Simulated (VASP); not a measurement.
Set up this calculation in VASP 6.6.1, as the native input.

```
Task                   : single point
Functional             : PBEsol
Potentials or basis    : VASP PAW PBE potentials, release 64 (Sb, Ta_pv, Ba_sv)
Cutoff                 : 500 eV
k mesh                 : 6 × 6 × 3
Occupations            : methfessel-paxton, width 0.0164 eV
Spin                   : no spin polarisation
Dipole correction      : no
Further INCAR settings : ALGO = Normal; EDIFF = 1e-06; NBANDS = 29
```

The structure of BaTa2Sb2 lies in POSCAR:

```
BaTa2Sb2
1.0
    2.4013978230      4.1593430386      0.0000000000
   -2.4013978230      4.1593430386      0.0000000000
    0.0000000000      0.0000000000      8.1232500000
Sb Ta Ba
2 2 1
Direct
    0.3333333333      0.3333333333      0.2659903681
    0.6666666667      0.6666666667      0.7340096319
    0.3333333333      0.3333333333      0.6018375794
    0.6666666667      0.6666666667      0.3981624206
    0.0000000000      0.0000000000      0.0000000000
```

The input as run:

INCAR

```
SYSTEM = BaTa2Sb2
ALGO = Normal ; EDIFF = 1E-6
ENCUT = 500 ; GGA = PS
GGA_COMPAT = .FALSE. ; ISIF = 2
ISMEAR = 1 ; LASPH = .TRUE.
LCHARG = .FALSE. ; LREAL = .FALSE.
LWAVE = .FALSE. ; NBANDS = 29
NELM = 120 ; PREC = Accurate
SIGMA = 0.0164
```

KPOINTS

```
k-points
0
G
  6 6 3
  0 0 0
```

Potentials or basis: VASP PAW PBE potentials, release 64 (Sb, Ta_pv, Ba_sv).

Run with:

```sh
$ cat potpaw_PBE.64/Sb/POTCAR potpaw_PBE.64/Ta_pv/POTCAR potpaw_PBE.64/Ba_sv/POTCAR > POTCAR
$ mpirun -np 1 vasp_std > vasp.out
```

It gave:

* Pressure: -8.6 GPa
* Largest force: 0.024 eV/Å
* Band gap on the k mesh: zero (bands 21 and 22 overlap by 0.97 eV)

Caveat: the stress differs along the axes, from -12 to -2 GPa; the PAW data sets were made with another functional, which shifts forces and pressure a little; spin-orbit coupling is left out, which moves the levels of the heavy elements.

Run time: 2 min on 1 thread of AMD EPYC (Zen 3), on a shared host, peak memory 0.27 GiB.
